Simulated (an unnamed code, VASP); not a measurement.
# C in VASP and in the unnamed code

```
C
1.0
     1.23327    0.71203    4.21056
    -1.23327    0.71203    4.21056
     0.00000   -1.42406    4.21056
C
2
Direct
  0.16666 0.16666 0.16666
  0.83334 0.83334 0.83334
```

Alike in both runs: functional PBE; k mesh 18 × 18 × 18; occupations gaussian, width 0.01 eV; no spin polarisation.

The unnamed code relaxed the structure, and its values are those at the end. VASP's run is a single point on that final structure, the one shown.

|  | VASP | unnamed code |
| --- | --- | --- |
| version | VASP 6.6.1 | unnamed code |
| potentials or method | VASP PAW PBE potentials, release 64 (C) | scalar-relativistic, plane waves, PAW |
| plane-wave cutoff (eV) | 520 | 420 |
| valence electrons in the cell | 8 | 8 |

|  | VASP | unnamed code | unnamed code less VASP |
| --- | --- | --- | --- |
| gap on the k mesh at the Fermi level (eV) | 0.14 | 0.14 | 0.000 |
| least direct gap on the mesh (eV) | 0.14 | 0.14 | 0.000 |
| pressure (GPa) | 0.4 | 0.0 | -0.36 |

Cost of the runs:

- unnamed code: 117 s of wall time on 1 thread of an Arm Neoverse V2, started by `dft run input.yaml --threads 1 --pin off --max-ram 3072MiB --backend cpu --events-out ev --progress --plain --runs-dir out`.

Each run was timed once on a shared host, so it is rough. The unnamed code's time covers its whole relaxation, of 18 steps. The unnamed code was a development build. These times show the scale of the cost.
